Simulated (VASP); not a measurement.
# Cs4N3 (Pm-3m) in VASP: single point with PBE

Aim: the single point of Cs4N3 with PBE.

Everything below comes from runs of VASP 6.6.1. Logs are shortened: lines on timing, memory, paths and dates and some standing lists are left out, and cuts for length are marked.

## (1) The cell of the first run

It takes space group Pm-3m (No. 221, cubic). Conventional cell: a = 5.791 Å, b = 5.791 Å, c = 5.791 Å, α = 90.00°, β = 90.00°, γ = 90.00°. Within 3.8 Å of Cs (site symmetry m-3m) lie 6 N at 2.90 Å. Cs (site symmetry 4/mmm) has 4 N at 2.90 Å within 3.8 Å. N (site symmetry 4/mmm) has 6 Cs at 2.90 Å within 3.8 Å.

The cell was generated, and may not be a known phase.

## (2) Single point, PBE

INCAR

```
SYSTEM = Cs4N3
ALGO = Normal
EDIFF = 1E-6
ENCUT = 600
GGA = PE
GGA_COMPAT = .FALSE.
ISIF = 2
ISMEAR = 0
LASPH = .TRUE.
LCHARG = .FALSE.
LREAL = .FALSE.
LWAVE = .FALSE.
NBANDS = 34
NELM = 120
PREC = Accurate
SIGMA = 0.1
```

KPOINTS

```
k-points
0
G
  4 4 4
  0 0 0
```

POSCAR

```
Cs4N3
1.0
    5.7912100400      0.0000000000      0.0000000000
    0.0000000000      5.7912100400      0.0000000000
    0.0000000000      0.0000000000      5.7912100400
Cs N
4 3
Direct
    0.5000000000      0.5000000000      0.5000000000
    0.5000000000      0.0000000000      0.0000000000
    0.0000000000      0.5000000000      0.0000000000
    0.0000000000      0.0000000000      0.5000000000
    0.5000000000      0.5000000000      0.0000000000
    0.0000000000      0.5000000000      0.5000000000
    0.5000000000      0.0000000000      0.5000000000
```

Potentials or basis: VASP PAW PBE potentials, release 64 (Cs_sv, N).

Command:

```bash
$ cat potpaw_PBE.64/Cs_sv/POTCAR potpaw_PBE.64/N/POTCAR > POTCAR
$ mpirun -np 1 vasp_std > vasp.out
```

OUTCAR:

```text
SYSTEM = Cs4N3
   EDIFF = 1E-6
   ENCUT = 600
   GGA = PE
   ISIF = 2
   ISMEAR = 0
   LASPH = .TRUE.
   LREAL = .FALSE.
   NELM = 120
   PREC = Accurate

 ion  position               nearest neighbor table
   1  0.500  0.500  0.500-
   2  0.500  0.000  0.000-
   3  0.000  0.500  0.000-
   4  0.000  0.000  0.500-
   5  0.500  0.500  0.000-
   6  0.000  0.500  0.500-
   7  0.500  0.000  0.500-

  LATTYP: Found a simple cubic cell.
 ALAT       =     5.7912100400

  Lattice vectors:

 A1 = (   5.7912100400,   0.0000000000,   0.0000000000)
 A2 = (   0.0000000000,   5.7912100400,   0.0000000000)
 A3 = (   0.0000000000,   0.0000000000,   5.7912100400)

Analysis of symmetry for initial positions (statically):
=====================================================================
 Subroutine PRICEL returns:
 Original cell was already a primitive cell.

 Routine SETGRP: Setting up the symmetry group for a
 simple cubic supercell.

 Subroutine GETGRP returns: Found 48 space group operations
 (whereof 48 operations were pure point group operations)
 out of a pool of 48 trial point group operations.

The static configuration has the point symmetry O_h .

Analysis of symmetry for dynamics (positions and initial velocities):
=====================================================================
 Subroutine PRICEL returns:
 Original cell was already a primitive cell.

 Routine SETGRP: Setting up the symmetry group for a
 simple cubic supercell.

 Subroutine GETGRP returns: Found 48 space group operations
 (whereof 48 operations were pure point group operations)
 out of a pool of 48 trial point group operations.

The dynamic configuration has the point symmetry O_h .

 Subroutine INISYM returns: Found 48 space group operations
 (whereof 48 operations are pure point group operations),
 and found     1 'primitive' translations

----------------------------------------------------------------------------------------

                                     Primitive cell

  volume of cell :     194.2263

  direct lattice vectors                    reciprocal lattice vectors
     5.791210040  0.000000000  0.000000000     0.172675485  0.000000000  0.000000000
     0.000000000  5.791210040  0.000000000     0.000000000  0.172675485  0.000000000
     0.000000000  0.000000000  5.791210040     0.000000000  0.000000000  0.172675485

  length of vectors
     5.791210040  5.791210040  5.791210040     0.172675485  0.172675485  0.172675485

  position of ions in fractional coordinates (direct lattice)
     0.500000000  0.500000000  0.500000000
     0.500000000  0.000000000  0.000000000
     0.000000000  0.500000000  0.000000000
     0.000000000  0.000000000  0.500000000
     0.500000000  0.500000000  0.000000000
     0.000000000  0.500000000  0.500000000
     0.500000000  0.000000000  0.500000000

  ion indices of the primitive-cell ions
   primitive index   ion index
                 1           1
                 2           2
                 3           3
                 4           4
                 5           5
                 6           6
                 7           7

----------------------------------------------------------------------------------------

 KPOINTS: k-points

Automatic generation of k-mesh.
 Grid dimensions read from file:
 generate k-points for:    4    4    4

 Generating k-lattice:

  Cartesian coordinates                     Fractional coordinates (reciprocal lattice)
     0.043168871  0.000000000  0.000000000     0.250000000  0.000000000  0.000000000
     0.000000000  0.043168871  0.000000000     0.000000000  0.250000000  0.000000000
     0.000000000  0.000000000  0.043168871     0.000000000  0.000000000  0.250000000

  Length of vectors
     0.043168871  0.043168871  0.043168871

  Shift w.r.t. Gamma in fractional coordinates (k-lattice)
     0.000000000  0.000000000  0.000000000

 Subroutine IBZKPT returns following result:
 ===========================================

 Found     10 irreducible k-points:

 Following reciprocal coordinates:
            Coordinates               Weight
  0.000000  0.000000  0.000000      1.000000
  0.250000  0.000000  0.000000      6.000000
  0.500000  0.000000  0.000000      3.000000
  0.250000  0.250000  0.000000     12.000000
  0.500000  0.250000  0.000000     12.000000
  0.500000  0.500000  0.000000      3.000000
  0.250000  0.250000  0.250000      8.000000
  0.500000  0.250000  0.250000     12.000000
  0.500000  0.500000  0.250000      6.000000
  0.500000  0.500000  0.500000      1.000000
   k-points           NKPTS =     10   k-points in BZ     NKDIM =     10   number of bands    NBANDS=     34
   number of dos      NEDOS =    301   number of ions     NIONS =      7
   total plane-waves  NPLWV = 110592
   dimension x,y,z NGX =    48 NGY =   48 NGZ =   48
   dimension x,y,z NGXF=    96 NGYF=   96 NGZF=   96
   ions per type =               4   3
   NGX,Y,Z   is equivalent  to a cutoff of  13.78, 13.78, 13.78 a.u.
   NGXF,Y,Z  is equivalent  to a cutoff of  27.56, 27.56, 27.56 a.u.
 SYSTEM =  Cs4N3
   PREC   = accura    normal or accurate (medium, high low for compatibility)
   ISTART =      0    job   : 0-new  1-cont  2-samecut
   ICHARG =      2    charge: 1-file 2-atom 10-const
   ISPIN  =      1    spin polarized calculation?
   LNONCOLLINEAR =      F non collinear calculations
   LSORBIT =      F    spin-orbit coupling
   LASPH  =      T    aspherical Exc in radial PAW
   ENCUT  =  600.0 eV  44.10 Ry    6.64 a.u.  11.57 11.57 11.57*2*pi/ulx,y,z
   NELM   =    120;   NELMIN=  2; NELMDL= -5     # of ELM steps
   EDIFF  = 0.1E-05   stopping-criterion for ELM
   LREAL  =      F    real-space projection
[... 7 lines left out ...]
   TEBEG  =    0.0;   TEEND  =   0.0 temperature during run
   PSTRESS=    0.0 pullay stress
   NELECT =      51.0000    total number of electrons
   NUPDOWN=      -1.0000    fix difference up-down
   EMIN   =  10.00;   EMAX   =-10.00  energy-range for DOS
   EFERMI =   0.00;   METHOD = LEGACY
   ISMEAR =     0;   SIGMA  =   0.10  broadening in eV -4-tet -1-fermi 0-gaus
   EFERMI_NEDOS =   21; number of points for ismear=-14 and -15
   IALGO  =     38    algorithm
   IMIX   =      4    mixing-type and parameters
     AMIX     =   0.40;   BMIX     =  1.00
     AMIX_MAG =   1.60;   BMIX_MAG =  1.00
  volume/ion in A,a.u.               =      27.75       187.24
  Fermi-wavevector in a.u.,A,eV,Ry     =   1.048324  1.981045 14.952577  1.098983
  Thomas-Fermi vector in A             =   2.183241
   LORBIT       =      0    0 simple, 1 ext, 2 COOP (PROOUT), +10 PAW based schemes
   GGA     = PE    functional components
   LHFCALC =     F    Hartree Fock is set to
   AEXX    =    0.0000 exact exchange contribution
   IVDW    =     0    specifies the selected vdW correction
   LEPSILON=     F    determine dielectric tensor
   LRPA    =     F    only Hartree local field effects (RPA)
 non-spin polarized calculation
 Gauss-broadening in eV      SIGMA  =   0.10
  energy-cutoff  :      600.00
  volume of cell :      194.23
 maximum number of plane-waves:      6500
 NGX is ok and might be reduce to    48

 number of electron      51.0000004 magnetization

 Free energy of the ion-electron system (eV)
  ---------------------------------------------------
  ext. energy  EPLUGINS =         0.00000000
  ---------------------------------------------------
  free energy    TOTEN  =       -19.17209009 eV

  energy without entropy =      -19.13798110  energy(sigma->0) =      -19.15503560

 E-fermi :   2.2337     XC(G=0):  -8.8263

 val. band max:        2.1713834150   @ k =   0.2500   0.2500   0.0000
 cond. band min:       2.2367159022   @ k =   0.2500   0.2500   0.0000
 fundamental gap:      0.0653324872
 Fermi energy:         2.2336572730

 k-point     1 :       0.0000    0.0000    0.0000
  band No.  band energies     occupation
      1     -19.4938      2.00000
      2     -19.2152      2.00000
      3     -19.2152      2.00000
      4     -18.0567      2.00000
      5      -9.4346      2.00000
      6      -9.4346      2.00000
[... 26 lines left out ...]
     33       7.3917      0.00000
     34       7.4640      0.00000

 k-point     2 :       0.2500    0.0000    0.0000
  band No.  band energies     occupation
      1     -19.4545      2.00000
      2     -19.2496      2.00000
      3     -19.2122      2.00000
      4     -18.0605      2.00000
      5      -9.5887      2.00000
      6      -9.5559      2.00000
[... 26 lines left out ...]
     33       6.7997      0.00000
     34       7.8430      0.00000

 k-point     3 :       0.5000    0.0000    0.0000
  band No.  band energies     occupation
      1     -19.3881      2.00000
      2     -19.3112      2.00000
      3     -19.2091      2.00000
      4     -18.0642      2.00000
      5      -9.7233      2.00000
      6      -9.6107      2.00000
[... 26 lines left out ...]
     33       6.7976      0.00000
     34       6.9562      0.00000
[... 186 lines left out ...]
 k-point     9 :       0.5000    0.5000    0.2500
  band No.  band energies     occupation
      1     -19.2950      2.00000
      2     -19.2950      2.00000
      3     -19.2926      2.00000
      4     -18.0605      2.00000
      5     -10.0631      2.00000
      6     -10.0391      2.00000
[... 26 lines left out ...]
     33       7.6539      0.00000
     34       8.3578      0.00000

 k-point    10 :       0.5000    0.5000    0.5000
  band No.  band energies     occupation
      1     -19.2915      2.00000
      2     -19.2915      2.00000
      3     -19.2915      2.00000
      4     -18.0556      2.00000
      5     -10.1690      2.00000
      6     -10.1690      2.00000
[... 26 lines left out ...]
     33       7.7705      0.00000
     34       9.3358      0.00000

------------------------ aborting loop because EDIFF is reached ----------------------------------------

  FORCE on cell =-STRESS in cart. coord.  units (eV):
  Direction    XX          YY          ZZ          XY          YZ          ZX
  --------------------------------------------------------------------------------------
  -------------------------------------------------------------------------------------
  Total        3.3312192      3.3312192      3.3312192      0.0000000      0.0000000     -0.0000000
  in kB       27.4793112     27.4793112     27.4793112      0.0000000      0.0000000     -0.0000000
  external PRESSURE =      27.4793112 kB  Pullay stress =       0.0000000 kB

 VOLUME and BASIS-vectors are now :
 -----------------------------------------------------------------------------
  energy-cutoff  :      600.00
  volume of cell :      194.23
      direct lattice vectors                 reciprocal lattice vectors
     5.791210040  0.000000000  0.000000000     0.172675485  0.000000000  0.000000000
     0.000000000  5.791210040  0.000000000     0.000000000  0.172675485  0.000000000
     0.000000000  0.000000000  5.791210040     0.000000000  0.000000000  0.172675485

 POSITION                                       TOTAL-FORCE (eV/Angst)
 -----------------------------------------------------------------------------------
      2.89561      2.89561      2.89561         0.000000      0.000000      0.000000
      2.89561      0.00000      0.00000         0.000000      0.000000      0.000000
      0.00000      2.89561      0.00000         0.000000      0.000000      0.000000
      0.00000      0.00000      2.89561         0.000000      0.000000      0.000000
      2.89561      2.89561      0.00000         0.000000      0.000000      0.000000
      0.00000      2.89561      2.89561         0.000000      0.000000      0.000000
      2.89561      0.00000      2.89561         0.000000      0.000000      0.000000
 -----------------------------------------------------------------------------------
    total drift:                                0.000000      0.000000      0.000000

  FREE ENERGIE OF THE ION-ELECTRON SYSTEM (eV)
  ---------------------------------------------------
  free  energy   TOTEN  =       -19.1720900911 eV

  energy  without entropy=      -19.1379811040  energy(sigma->0) =      -19.15503560
```

Wall time 2.2 min (1 thread of Intel Xeon 8481C, shared host); peak memory 0.34 GiB.

Results:

```yaml
Free_energy: -19.1721 eV
Pressure: 2.7 GPa
Band_gap_on_the_k_mesh: zero (an odd number of electrons rules out a gap without spin polarisation)
```

Levels at points of the mesh, in eV from the Fermi level:
```
           k point  band 22  band 23  band 24  band 25  band 26  band 27  band 28  band 29
(0.00, 0.00, 0.00)     0.23     0.38     0.38     0.38     0.50     0.70     0.70     0.70
(0.50, 0.00, 0.00)    -0.73     0.20     0.20     0.31     0.31     0.56     0.56     1.71
(0.50, 0.50, 0.00)    -1.03    -0.99    -0.91    -0.75     0.21     0.21     0.38     3.05
(0.50, 0.50, 0.50)    -1.34    -1.32    -1.04    -1.04    -1.04    -0.87    -0.87     3.02
```

Caveat: spin-orbit coupling is left out, which moves the levels of the heavy elements; an odd number of electrons without spin polarisation forces a metal; a magnetic or distorted state may lie lower.

The gap in the log of VASP goes by the Fermi energy; the results here count the filled bands.